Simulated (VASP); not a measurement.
# Zr (P6_3/mmc) in VASP: single point with LDA

Aim: the single point of Zr with LDA.

Everything below comes from runs of VASP 6.6.1. Logs are shortened: lines on timing, memory, paths and dates and some standing lists are left out, and cuts for length are marked.

## 1. The cell of the first run

The structure is hexagonal, space group P6_3/mmc (No. 194). The conventional cell has a = 5.176 Å, b = 5.176 Å, c = 8.562 Å, α = 90.00°, β = 90.00°, γ = 120.00°. Within 4.2 Å of Zr (site symmetry 3m) lie 4 Zr at 3.18 to 3.20 Å.

## 2. Single point, LDA

File INCAR:

```
SYSTEM = Zr
  PREC = Accurate
  ENCUT = 520
  EDIFF = 1E-6
  ISMEAR = 0
  SIGMA = 0.1
  LREAL = .FALSE.
  LASPH = .TRUE.
  NELM = 100
  ALGO = Normal
  ISIF = 2
  LWAVE = .FALSE.
  LCHARG = .FALSE.
  GGA = CA
  NBANDS = 32
```

File KPOINTS:

```
regular mesh
0
G
  6 6 2
  0 0 0
```

File POSCAR:

```
Zr
1.0
    5.1760943002      0.0000000000      0.0000000000
   -2.5880471501      4.4826291563      0.0000000000
    0.0000000000      0.0000000000      8.5621487495
Zr
4
Direct
    0.3333333333      0.6666666667      0.0630332931
    0.6666666667      0.3333333333      0.5630332931
    0.3333333333      0.6666666667      0.4369667069
    0.6666666667      0.3333333333      0.9369667069
```

Potentials or basis: VASP PAW LDA potentials, release 64 (Zr_sv).

Run with:

```console
$ cat potpaw_LDA.64/Zr_sv/POTCAR > POTCAR
$ mpirun -np 1 vasp_std > vasp.out
```

OUTCAR:

```text
SYSTEM = Zr
   PREC = Accurate
   ENCUT = 520
   EDIFF = 1E-6
   ISMEAR = 0
   LREAL = .FALSE.
   LASPH = .TRUE.
   NELM = 100
   ISIF = 2
   GGA = CA

 ion  position               nearest neighbor table
   1  0.333  0.667  0.063-   4 3.18   4 3.18   4 3.18   3 3.20
   2  0.667  0.333  0.563-   3 3.18   3 3.18   3 3.18   4 3.20
   3  0.333  0.667  0.437-   2 3.18   2 3.18   2 3.18   1 3.20
   4  0.667  0.333  0.937-   1 3.18   1 3.18   1 3.18   2 3.20

  LATTYP: Found a hexagonal cell.
 ALAT       =     5.1760943002
 C/A-ratio  =     1.6541717080

  Lattice vectors:

 A1 = (   5.1760943002,   0.0000000000,   0.0000000000)
 A2 = (  -2.5880471501,   4.4826291563,   0.0000000000)
 A3 = (   0.0000000000,   0.0000000000,   8.5621487495)

Analysis of symmetry for initial positions (statically):
=====================================================================
 Subroutine PRICEL returns:
 Original cell was already a primitive cell.

 Routine SETGRP: Setting up the symmetry group for a
 hexagonal supercell.

 Subroutine GETGRP returns: Found 24 space group operations
 (whereof 12 operations were pure point group operations)
 out of a pool of 24 trial point group operations.

The static configuration has the point symmetry D_3d.
 The point group associated with its full space group is D_6h.

Analysis of symmetry for dynamics (positions and initial velocities):
=====================================================================
 Subroutine PRICEL returns:
 Original cell was already a primitive cell.

 Routine SETGRP: Setting up the symmetry group for a
 hexagonal supercell.

 Subroutine GETGRP returns: Found 24 space group operations
 (whereof 12 operations were pure point group operations)
 out of a pool of 24 trial point group operations.

The dynamic configuration has the point symmetry D_3d.
 The point group associated with its full space group is D_6h.

 Subroutine INISYM returns: Found 24 space group operations
 (whereof 12 operations are pure point group operations),
 and found     1 'primitive' translations

----------------------------------------------------------------------------------------

                                     Primitive cell

  volume of cell :     198.6634

  direct lattice vectors                    reciprocal lattice vectors
     5.176094300  0.000000000  0.000000000     0.193195862  0.111541683  0.000000000
    -2.588047150  4.482629156  0.000000000     0.000000000  0.223083366  0.000000000
     0.000000000  0.000000000  8.562148750     0.000000000  0.000000000  0.116793112
[... 78 lines left out ...]
   LREAL  =      F    real-space projection
   EDIFFG = 0.1E-04   stopping-criterion for IOM
   NSW    =      0    number of steps for IOM
   IBRION =     -1    ionic relax: 0-MD 1-quasi-New 2-CG
   NFREE  =      0    steps in history (QN), initial steepest desc. (CG)
   ISIF   =      2    stress and relaxation
   ISYM   =      2    0-nonsym 1-usesym 2-fastsym
   POTIM  = 0.5000    time-step for ionic-motion
   TEBEG  =    0.0;   TEEND  =   0.0 temperature during run
   PSTRESS=    0.0 pullay stress
   NELECT =      48.0000    total number of electrons
   NUPDOWN=      -1.0000    fix difference up-down
   EMIN   =  10.00;   EMAX   =-10.00  energy-range for DOS
   EFERMI =   0.00;   METHOD = LEGACY
   ISMEAR =     0;   SIGMA  =   0.10  broadening in eV -4-tet -1-fermi 0-gaus
   EFERMI_NEDOS =   21; number of points for ismear=-14 and -15
   IALGO  =     38    algorithm
   IMIX   =      4    mixing-type and parameters
     AMIX     =   0.40;   BMIX     =  1.00
     AMIX_MAG =   1.60;   BMIX_MAG =  1.00
  volume/ion in A,a.u.               =      49.67       335.16
  Fermi-wavevector in a.u.,A,eV,Ry     =   1.019646  1.926851 14.145671  1.039678
  Thomas-Fermi vector in A             =   2.153171
   LORBIT       =      0    0 simple, 1 ext, 2 COOP (PROOUT), +10 PAW based schemes
   GGA     = CA    functional components
   LHFCALC =     F    Hartree Fock is set to
   AEXX    =    0.0000 exact exchange contribution
   IVDW    =     0    specifies the selected vdW correction
   LEPSILON=     F    determine dielectric tensor
   LRPA    =     F    only Hartree local field effects (RPA)
 non-spin polarized calculation
 Gauss-broadening in eV      SIGMA  =   0.10
  energy-cutoff  :      520.00
  volume of cell :      198.66
 maximum number of plane-waves:      5408
 NGX is ok and might be reduce to    40
   NGX = 19   NGY = 19   NGZ = 31

 number of electron      47.9999999 magnetization

 Free energy of the ion-electron system (eV)
  ---------------------------------------------------
  ext. energy  EPLUGINS =         0.00000000
  ---------------------------------------------------
  free energy    TOTEN  =       -24.31773155 eV

  energy without entropy =      -24.20992203  energy(sigma->0) =      -24.26382679

 E-fermi :   2.0343     XC(G=0):  -7.9125

 val. band max:        2.0259171308   @ k =   0.0000   0.0000   0.5000
 cond. band min:       2.0465167767   @ k =   0.1667   0.0000   0.0000
 fundamental gap:      0.0205996459
 Fermi energy:         2.0343113429

 k-point     1 :       0.0000    0.0000    0.0000
  band No.  band energies     occupation
      1     -47.0106      2.00000
      2     -46.9875      2.00000
      3     -46.9347      2.00000
      4     -46.9115      2.00000
      5     -25.2483      2.00000
      6     -25.2483      2.00000
[... 479 lines left out ...]
     31       3.4092      0.00000
     32       3.4092      0.00000

------------------------ aborting loop because EDIFF is reached ----------------------------------------

  FORCE on cell =-STRESS in cart. coord.  units (eV):
  Direction    XX          YY          ZZ          XY          YZ          ZX
  --------------------------------------------------------------------------------------
  -------------------------------------------------------------------------------------
  Total      -10.0009304    -10.0009304    -10.4317239      0.0000000      0.0000000     -0.0000000
  in kB      -80.6553590    -80.6553590    -84.1296163      0.0000000      0.0000000     -0.0000000
  external PRESSURE =     -81.8134448 kB  Pullay stress =       0.0000000 kB

 VOLUME and BASIS-vectors are now :
 -----------------------------------------------------------------------------
  energy-cutoff  :      520.00
  volume of cell :      198.66
      direct lattice vectors                 reciprocal lattice vectors
     5.176094300  0.000000000  0.000000000     0.193195862  0.111541683  0.000000000
    -2.588047150  4.482629156  0.000000000     0.000000000  0.223083366  0.000000000
     0.000000000  0.000000000  8.562148750     0.000000000  0.000000000  0.116793112

 POSITION                                       TOTAL-FORCE (eV/Angst)
 -----------------------------------------------------------------------------------
     -0.00000      2.98842      0.53970         0.000000     -0.000000     -0.088652
      2.58805      1.49421      4.82077        -0.000000      0.000000     -0.088652
     -0.00000      2.98842      3.74137         0.000000     -0.000000      0.088652
      2.58805      1.49421      8.02245         0.000000      0.000000      0.088652
 -----------------------------------------------------------------------------------
    total drift:                               -0.000001      0.000000     -0.000000

  FREE ENERGIE OF THE ION-ELECTRON SYSTEM (eV)
  ---------------------------------------------------
  free  energy   TOTEN  =       -24.3177315499 eV

  energy  without entropy=      -24.2099220317  energy(sigma->0) =      -24.26382679
```

OSZICAR:

```text
N       E                     dE             d eps       ncg     rms          rms(c)
DAV:   1     0.458045729108E+03    0.45805E+03   -0.23924E+04   984   0.134E+03
DAV:   2     0.160021491374E+02   -0.44204E+03   -0.43091E+03  1024   0.387E+02
DAV:   3    -0.215900029314E+02   -0.37592E+02   -0.35821E+02  1568   0.764E+01
DAV:   4    -0.253701691429E+02   -0.37802E+01   -0.35495E+01  1408   0.231E+01
DAV:   5    -0.255886202229E+02   -0.21845E+00   -0.21615E+00  1312   0.457E+00    0.836E+00
DAV:   6    -0.243232601055E+02    0.12654E+01   -0.32592E+00  1040   0.806E+00    0.293E+00
DAV:   7    -0.243164414602E+02    0.68186E-02   -0.75131E-01  1336   0.294E+00    0.193E+00
DAV:   8    -0.243181015401E+02   -0.16601E-02   -0.69344E-02  1136   0.155E+00    0.558E-01
DAV:   9    -0.243177952782E+02    0.30626E-03   -0.99931E-03  1288   0.670E-01    0.148E-01
DAV:  10    -0.243177225948E+02    0.72683E-04   -0.81785E-04  1416   0.126E-01    0.644E-02
DAV:  11    -0.243177326753E+02   -0.10081E-04   -0.85373E-05  1352   0.546E-02    0.976E-03
DAV:  12    -0.243177320069E+02    0.66838E-06   -0.10864E-05  1120   0.144E-02    0.840E-03
DAV:  13    -0.243177315499E+02    0.45707E-06   -0.16040E-06   776   0.106E-02
   1 F= -.24317732E+02 E0= -.24263827E+02  d E =-.107810E+00
```

Wall time 97 s (1 thread of AMD EPYC 7R43 (Zen 3), shared host); peak memory 0.22 GiB.

Results:

```
Free energy            : -24.3177 eV
Pressure               : -8.2 GPa
Largest force          : 0.089 eV/Å
Band gap on the k mesh : zero (band 24 reaches 2.10 eV, above the bottom of band 25 at 1.81 eV)
```

Forces in eV/Å, atoms in the order of the input:
```
Zr   0.000  0.000 -0.089
Zr   0.000  0.000 -0.089
Zr   0.000  0.000  0.089
Zr   0.000  0.000  0.089
```

Stress tensor (GPa, compression positive):
```
-8.07  0.00  0.00
 0.00 -8.07  0.00
 0.00  0.00 -8.41
```

Levels at points of the mesh, in eV from the Fermi level:
```tsv
k point	band 21	band 22	band 23	band 24	band 25	band 26	band 27	band 28
(0.00, 0.00, 0.00)	-0.30	-0.19	-0.19	-0.09	-0.03	0.25	0.25	0.29
(0.50, 0.00, 0.00)	-0.63	-0.28	-0.10	-0.05	-0.05	0.09	0.23	0.61
(0.00, 0.00, 0.50)	-0.08	-0.08	-0.02	-0.02	-0.01	-0.01	-0.01	-0.01
(0.50, 0.00, 0.50)	-0.37	-0.37	-0.19	-0.19	0.05	0.05	0.11	0.11
```

Caveat: the k points lie up to 0.37 Å⁻¹ apart.
